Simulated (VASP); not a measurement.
A run of VASP 6.6.1:

The input POSCAR:

```
GeSb2Te4
1.0
    6.0734317888     -0.5466587381      0.1116161496
   -2.3211940862      6.9512117427     -0.4720217854
   -0.0529867173     -2.1931271353      5.7360294101
Ge Sb Te
1 2 4
Direct
    0.7840578596      0.4628552751      0.2779371675
    0.5582549428      1.0103697754      0.5417603936
    0.2797440167      0.4619411373      0.7841419534
    0.8310007413      0.5197070044      0.8507751283
    0.6193192374      1.0226027434      0.0914048663
    0.3412301426      0.5171694714      0.3318675555
    0.0863930598      0.0053555932      0.6221139355
```

The input INCAR.step1:

```
PREC     = Accurate       # precision mode
ENCUT    = 550            # plane-wave cutoff, eV
ISMEAR   = -1             # smearing method
SIGMA    = 0.03           # smearing width, eV
LREAL    = False          # projectors in reciprocal space
LASPH    = True           # aspherical terms in the spheres
NELM     = 120            # most SCF steps
NBANDS   = 33             # bands
GGA      = PE             # functional
ALGO     = Normal         # electronic algorithm
EDIFF    = 1E-5           # SCF threshold, eV
LWAVE    = True           # write WAVECAR
LCHARG   = False          # write CHGCAR
GGA_COMPAT= False
```

INCAR.step2

```
PREC     = Accurate       # precision mode
ENCUT    = 550            # plane-wave cutoff, eV
EDIFF    = 1E-6           # SCF threshold, eV
ISMEAR   = -1             # smearing method
SIGMA    = 0.03           # smearing width, eV
LREAL    = False          # projectors in reciprocal space
LASPH    = True           # aspherical terms in the spheres
NELM     = 120            # most SCF steps
ALGO     = Normal         # electronic algorithm
ISIF     = 2              # what is computed and relaxed
LWAVE    = False          # write WAVECAR
LCHARG   = False          # write CHGCAR
METAGGA  = R2SCAN         # meta-GGA
LMIXTAU  = True         
LUSE_VDW = True         
IVDW_NL  = 2            
BPARAM   = 11.95        
CPARAM   = 0.0093       
NBANDS   = 33             # bands
ISTART   = 1            
GGA_COMPAT= False
```

Contents of KPOINTS:

```
regular mesh
0
Gamma
  4 4 4
```

Potentials or basis: VASP PAW PBE potentials, release 64 (Ge_d, Sb, Te).

The run is started by

```bash
$ cat potpaw_PBE.64/Ge_d/POTCAR potpaw_PBE.64/Sb/POTCAR potpaw_PBE.64/Te/POTCAR > POTCAR
$ cp INCAR.step1 INCAR
$ mpirun -np 1 vasp_std > vasp.out
$ cp INCAR.step2 INCAR
$ mpirun -np 1 vasp_std > vasp.out
```

Hardware: 1 thread of Oxide Virtual Turin-like Processor, on a shared host.

Question: Estimate the wall time of this run.

Answer: Wall time 17 min on 1 thread of Oxide Virtual Turin-like Processor, on a shared host, peak memory 0.97 GiB. Counts: k points 36.
